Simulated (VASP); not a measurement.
# SnO2 (Pnnm) in VASP: relaxation of the atoms with LDA

Aim: the relaxation of the atoms of SnO2 with LDA.

Program: VASP 6.6.1. These are calculated values, not measurements. Logs are shortened: lines on timing, memory, paths and dates and some standing lists are left out, and cuts for length are marked.

## (1) The cell of the first run

The typed cell holds 6 atoms: a = 4.454 Å, b = 4.454 Å, c = 3.009 Å, α = 90.00°, β = 90.00°, γ = 90.00°.

## (2) Relaxation of the atoms, LDA (9.95 Å³/atom)

File INCAR:

```
SYSTEM = SnO2
  PREC = Accurate
  ENCUT = 520
  EDIFF = 1E-6
  ISMEAR = 0
  SIGMA = 0.05
  LREAL = .FALSE.
  LASPH = .TRUE.
  NELM = 80
  ALGO = Normal
  ISIF = 2
  LWAVE = .FALSE.
  LCHARG = .FALSE.
  GGA = CA
  IBRION = 2
  NSW = 50
  EDIFFG = -0.01
  KPAR = 2
```

File KPOINTS:

```
Automatic mesh
0
G
  6 6 10
  0 0 0
```

File POSCAR:

```
SnO2
1.0
    4.4535575503      0.0000000000      0.0000000000
    0.0000000000      4.4540300578      0.0000000000
    0.0000000000      0.0000000000      3.0087295817
Sn O
2 4
Direct
    0.5000000000      0.5000000000      0.5000000000
    0.0000000000      0.0000000000      0.0000000000
    0.3059920358      0.3061675029      0.0000000000
    0.8059920358      0.1938324971      0.5000000000
    0.1940079642      0.8061675029      0.5000000000
    0.6940079642      0.6938324971      0.0000000000
```

Potentials or basis: VASP PAW LDA potentials, release 64 (Sn_d, O).

Launch:

```
> cat potpaw_LDA.64/Sn_d/POTCAR potpaw_LDA.64/O/POTCAR > POTCAR
> mpirun -np 2 vasp_std > vasp.out
```

OUTCAR:

```text
SYSTEM = SnO2
   PREC = Accurate
   ENCUT = 520
   EDIFF = 1E-6
   ISMEAR = 0
   LREAL = .FALSE.
   LASPH = .TRUE.
   NELM = 80
   ISIF = 2
   GGA = CA
   IBRION = 2
   NSW = 50
   EDIFFG = -0.01

 ion  position               nearest neighbor table
   1  0.500  0.500  0.500-   4 1.93   5 1.93   3 1.94   6 1.94   3 1.94   6 1.94   2 3.49   2 3.49
                             2 3.49   2 3.49   2 3.49   2 3.49   2 3.49   2 3.49
   2  0.000  0.000  0.000-   3 1.93   6 1.93   5 1.94   4 1.94   4 1.94   5 1.94   1 3.49   1 3.49
                             1 3.49   1 3.49   1 3.49   1 3.49   1 3.49   1 3.49
   3  0.306  0.306  0.000-   2 1.93   1 1.94   1 1.94
   4  0.806  0.194  0.500-   1 1.93   2 1.94   2 1.94
   5  0.194  0.806  0.500-   1 1.93   2 1.94   2 1.94
   6  0.694  0.694  0.000-   2 1.93   1 1.94   1 1.94

  LATTYP: Found a simple orthorhombic cell.
 ALAT       =     3.0087295817
 B/A-ratio  =     1.4802119730
 C/A-ratio  =     1.4803690185

  Lattice vectors:

 A1 = (   0.0000000000,   0.0000000000,   3.0087295817)
 A2 = (   4.4535575503,   0.0000000000,   0.0000000000)
 A3 = (   0.0000000000,   4.4540300578,   0.0000000000)

Analysis of symmetry for initial positions (statically):
=====================================================================
 Subroutine PRICEL returns:
 Original cell was already a primitive cell.

 Routine SETGRP: Setting up the symmetry group for a
 simple orthorhombic supercell.

 Subroutine GETGRP returns: Found  8 space group operations
 (whereof  4 operations were pure point group operations)
 out of a pool of  8 trial point group operations.

The static configuration has the point symmetry C_2h.
 The point group associated with its full space group is D_2h.

Analysis of symmetry for dynamics (positions and initial velocities):
=====================================================================
 Subroutine PRICEL returns:
 Original cell was already a primitive cell.

 Routine SETGRP: Setting up the symmetry group for a
 simple orthorhombic supercell.

 Subroutine GETGRP returns: Found  8 space group operations
 (whereof  4 operations were pure point group operations)
 out of a pool of  8 trial point group operations.

The dynamic configuration has the point symmetry C_2h.
 The point group associated with its full space group is D_2h.

 Subroutine INISYM returns: Found  8 space group operations
 (whereof  4 operations are pure point group operations),
 and found     1 'primitive' translations

----------------------------------------------------------------------------------------

                                     Primitive cell

  volume of cell :      59.6820

  direct lattice vectors                    reciprocal lattice vectors
     4.453557550  0.000000000  0.000000000     0.224539593  0.000000000  0.000000000
     0.000000000  4.454030058  0.000000000     0.000000000  0.224515773  0.000000000
     0.000000000  0.000000000  3.008729582     0.000000000  0.000000000  0.332366194

  length of vectors
     4.453557550  4.454030058  3.008729582     0.224539593  0.224515773  0.332366194

  position of ions in fractional coordinates (direct lattice)
     0.500000000  0.500000000  0.500000000
     0.000000000  0.000000000  0.000000000
     0.305992036  0.306167503  0.000000000
     0.805992036  0.193832497  0.500000000
     0.194007964  0.806167503  0.500000000
     0.694007964  0.693832497  0.000000000

  ion indices of the primitive-cell ions
   primitive index   ion index
                 1           1
                 2           2
                 3           3
                 4           4
                 5           5
                 6           6

----------------------------------------------------------------------------------------

 KPOINTS: Automatic mesh

Automatic generation of k-mesh.
 Grid dimensions read from file:
 generate k-points for:    6    6   10

 Generating k-lattice:

  Cartesian coordinates                     Fractional coordinates (reciprocal lattice)
     0.037423266  0.000000000  0.000000000     0.166666667  0.000000000  0.000000000
     0.000000000  0.037419295  0.000000000     0.000000000  0.166666667  0.000000000
     0.000000000  0.000000000  0.033236619     0.000000000  0.000000000  0.100000000

  Length of vectors
     0.037423266  0.037419295  0.033236619

  Shift w.r.t. Gamma in fractional coordinates (k-lattice)
     0.000000000  0.000000000  0.000000000

 Subroutine IBZKPT returns following result:
 ===========================================

 Found     96 irreducible k-points:

 Following reciprocal coordinates:
            Coordinates               Weight
  0.000000  0.000000  0.000000      1.000000
  0.166667  0.000000  0.000000      2.000000
  0.333333  0.000000  0.000000      2.000000
  0.500000  0.000000  0.000000      1.000000
  0.000000  0.166667  0.000000      2.000000
  0.166667  0.166667  0.000000      4.000000
[... 16 lines left out ...]
  0.333333  0.166667  0.100000      8.000000
  0.500000  0.166667  0.100000      4.000000
 [... further k-points ...]
   k-points           NKPTS =     96   k-points in BZ     NKDIM =     96   number of bands    NBANDS=     31
   number of dos      NEDOS =    301   number of ions     NIONS =      6
   total plane-waves  NPLWV =  31104
   dimension x,y,z NGX =    36 NGY =   36 NGZ =   24
   dimension x,y,z NGXF=    72 NGYF=   72 NGZF=   48
   ions per type =               2   4
   NGX,Y,Z   is equivalent  to a cutoff of  13.44, 13.44, 13.26 a.u.
   NGXF,Y,Z  is equivalent  to a cutoff of  26.88, 26.87, 26.52 a.u.
 SYSTEM =  SnO2
   PREC   = accura    normal or accurate (medium, high low for compatibility)
   ISTART =      0    job   : 0-new  1-cont  2-samecut
   ICHARG =      2    charge: 1-file 2-atom 10-const
   ISPIN  =      1    spin polarized calculation?
   LNONCOLLINEAR =      F non collinear calculations
   LSORBIT =      F    spin-orbit coupling
   LASPH  =      T    aspherical Exc in radial PAW
   ENCUT  =  520.0 eV  38.22 Ry    6.18 a.u.   8.28  8.28  5.59*2*pi/ulx,y,z
   NELM   =     80;   NELMIN=  2; NELMDL= -5     # of ELM steps
   EDIFF  = 0.1E-05   stopping-criterion for ELM
   LREAL  =      F    real-space projection
   EDIFFG = -.1E-01   stopping-criterion for IOM
   NSW    =     50    number of steps for IOM
   IBRION =      2    ionic relax: 0-MD 1-quasi-New 2-CG
   NFREE  =      1    steps in history (QN), initial steepest desc. (CG)
   ISIF   =      2    stress and relaxation
   ISYM   =      2    0-nonsym 1-usesym 2-fastsym
   POTIM  = 0.5000    time-step for ionic-motion
   TEBEG  =    0.0;   TEEND  =   0.0 temperature during run
   PSTRESS=    0.0 pullay stress
   NELECT =      52.0000    total number of electrons
   NUPDOWN=      -1.0000    fix difference up-down
   EMIN   =  10.00;   EMAX   =-10.00  energy-range for DOS
   EFERMI =   0.00;   METHOD = LEGACY
   ISMEAR =     0;   SIGMA  =   0.05  broadening in eV -4-tet -1-fermi 0-gaus
   EFERMI_NEDOS =   21; number of points for ismear=-14 and -15
   IALGO  =     38    algorithm
   IMIX   =      4    mixing-type and parameters
     AMIX     =   0.40;   BMIX     =  1.00
     AMIX_MAG =   1.60;   BMIX_MAG =  1.00
  volume/ion in A,a.u.               =       9.95        67.13
  Fermi-wavevector in a.u.,A,eV,Ry     =   1.563609  2.954793 33.264517  2.444873
  Thomas-Fermi vector in A             =   2.666355
   LORBIT       =      0    0 simple, 1 ext, 2 COOP (PROOUT), +10 PAW based schemes
   GGA     = CA    functional components
   LHFCALC =     F    Hartree Fock is set to
   AEXX    =    0.0000 exact exchange contribution
   IVDW    =     0    specifies the selected vdW correction
   LEPSILON=     F    determine dielectric tensor
   LRPA    =     F    only Hartree local field effects (RPA)
 conjugate gradient relaxation of ions
 non-spin polarized calculation
 Gauss-broadening in eV      SIGMA  =   0.05
  energy-cutoff  :      520.00
  volume of cell :       59.68
 maximum number of plane-waves:      1632
 NGX is ok and might be reduce to    36

--------------------------------------- Ionic step        1  -------------------------------------------

 number of electron      51.9999980 magnetization

 Free energy of the ion-electron system (eV)
  ---------------------------------------------------
  ext. energy  EPLUGINS =         0.00000000
  ---------------------------------------------------
  free energy    TOTEN  =       -40.40782418 eV

  energy without entropy =      -40.40782418  energy(sigma->0) =      -40.40782418

------------------------ aborting loop because EDIFF is reached ----------------------------------------

  FORCE on cell =-STRESS in cart. coord.  units (eV):
  Direction    XX          YY          ZZ          XY          YZ          ZX
  --------------------------------------------------------------------------------------
  -------------------------------------------------------------------------------------
  Total       20.1434089     20.1430973     26.2327760     -0.0000000      0.0000000      0.0000000
  in kB      540.7545497    540.7461858    704.2250419     -0.0000000      0.0000000      0.0000000
  external PRESSURE =     595.2419258 kB  Pullay stress =       0.0000000 kB
[... 65 lines left out ...]
  energy  without entropy=      -40.4064414248  energy(sigma->0) =      -40.40644142

--------------------------------------- Ionic step        3  -------------------------------------------

 number of electron      51.9999985 magnetization

 Free energy of the ion-electron system (eV)
  ---------------------------------------------------
  ext. energy  EPLUGINS =         0.00000000
  ---------------------------------------------------
  free energy    TOTEN  =       -40.43754723 eV

  energy without entropy =      -40.43754723  energy(sigma->0) =      -40.43754723

 E-fermi :   8.5179     XC(G=0): -12.7854

 val. band max:        8.2081992203   @ k =   0.0000   0.0000   0.0000
 cond. band min:      11.6529683318   @ k =   0.0000   0.0000   0.0000
 fundamental gap:      3.4447691115
 Fermi energy:         8.5179454045

 k-point     1 :       0.0000    0.0000    0.0000
  band No.  band energies     occupation
      1     -13.3235      2.00000
      2     -12.4476      2.00000
      3     -11.6748      2.00000
      4     -11.4373      2.00000
      5     -11.3949      2.00000
      6     -11.3949      2.00000
[... 805 lines left out ...]
     30      16.7440      0.00000
     31      20.4973      0.00000

 [... further k-points ...]

------------------------ aborting loop because EDIFF is reached ----------------------------------------

  FORCE on cell =-STRESS in cart. coord.  units (eV):
  Direction    XX          YY          ZZ          XY          YZ          ZX
  --------------------------------------------------------------------------------------
  -------------------------------------------------------------------------------------
  Total       20.4528459     20.4561733     24.6360449      0.0000000      0.0000000      0.0000000
  in kB      549.0614607    549.1507857    661.3604202      0.0000000      0.0000000      0.0000000
  external PRESSURE =     586.5242222 kB  Pullay stress =       0.0000000 kB
[... 21 lines left out ...]
  FREE ENERGIE OF THE ION-ELECTRON SYSTEM (eV)
  ---------------------------------------------------
  free  energy   TOTEN  =       -40.4375472316 eV

  energy  without entropy=      -40.4375472316  energy(sigma->0) =      -40.43754723

 reached required accuracy - stopping structural energy minimisation
```

Wall time 67 s (2 MPI ranks of Intel Xeon 6975P-C (Granite Rapids), shared host); peak memory 0.24 GiB.

Results:

```
Free energy               : -40.4375 eV
Energy gained by relaxing : 5.0 meV/atom
Ionic steps               : 3
Pressure after relaxing   : 58.7 GPa
Band gap on the k mesh    : 3.44 eV
```

Step by step:
```csv
step,energy change (eV),largest force (eV/Å),pressure (GPa)
1,0.0000,0.7903,59.52
2,0.0014,0.8054,58.20
3,-0.0297,0.0017,58.65
```

Final structure:
```cif
data_structure
_symmetry_space_group_name_H-M 'P 1'
_symmetry_Int_Tables_number 1
_cell_length_a 4.4536
_cell_length_b 4.4540
_cell_length_c 3.0087
_cell_angle_alpha 90.000
_cell_angle_beta 90.000
_cell_angle_gamma 90.000
_cell_volume 59.68
loop_
_atom_site_label
_atom_site_type_symbol
_atom_site_fract_x
_atom_site_fract_y
_atom_site_fract_z
_atom_site_occupancy
Sn1 Sn 0.50000 0.50000 0.50000 1
Sn2 Sn 0.00000 0.00000 0.00000 1
O1 O 0.30300 0.30318 0.00000 1
O2 O 0.80300 0.19682 0.50000 1
O3 O 0.19700 0.80318 0.50000 1
O4 O 0.69700 0.69682 0.00000 1
```

Levels at points of the mesh, in eV from the valence-band top:
| k point | band 23 | band 24 | band 25 | band 26 | band 27 | band 28 | band 29 | band 30 |
| --- | --- | --- | --- | --- | --- | --- | --- | --- |
| (0.00, 0.00, 0.00) | -1.10 | -1.00 | -0.99 | 0.00 | 3.44 | 7.02 | 7.02 | 7.68 |
| (0.50, 0.00, 0.00) | -1.11 | -1.11 | -0.72 | -0.72 | 6.45 | 6.45 | 7.93 | 7.93 |
| (0.00, 0.50, 0.00) | -1.11 | -1.11 | -0.72 | -0.72 | 6.45 | 6.45 | 7.94 | 7.94 |
| (0.50, 0.50, 0.00) | -1.22 | -1.22 | -1.10 | -1.10 | 7.00 | 7.00 | 8.73 | 8.73 |
| (0.00, 0.00, 0.50) | -2.26 | -2.26 | -1.55 | -1.55 | 8.34 | 8.34 | 10.81 | 10.81 |
| (0.50, 0.00, 0.50) | -1.49 | -1.49 | -0.45 | -0.45 | 8.70 | 8.70 | 9.43 | 9.43 |
| (0.00, 0.50, 0.50) | -1.49 | -1.49 | -0.44 | -0.44 | 8.69 | 8.69 | 9.43 | 9.43 |
| (0.50, 0.50, 0.50) | -1.14 | -1.14 | -1.08 | -1.08 | 6.54 | 6.54 | 9.51 | 9.51 |

Caveat: spin-orbit coupling is left out, which moves the levels of the heavy elements.
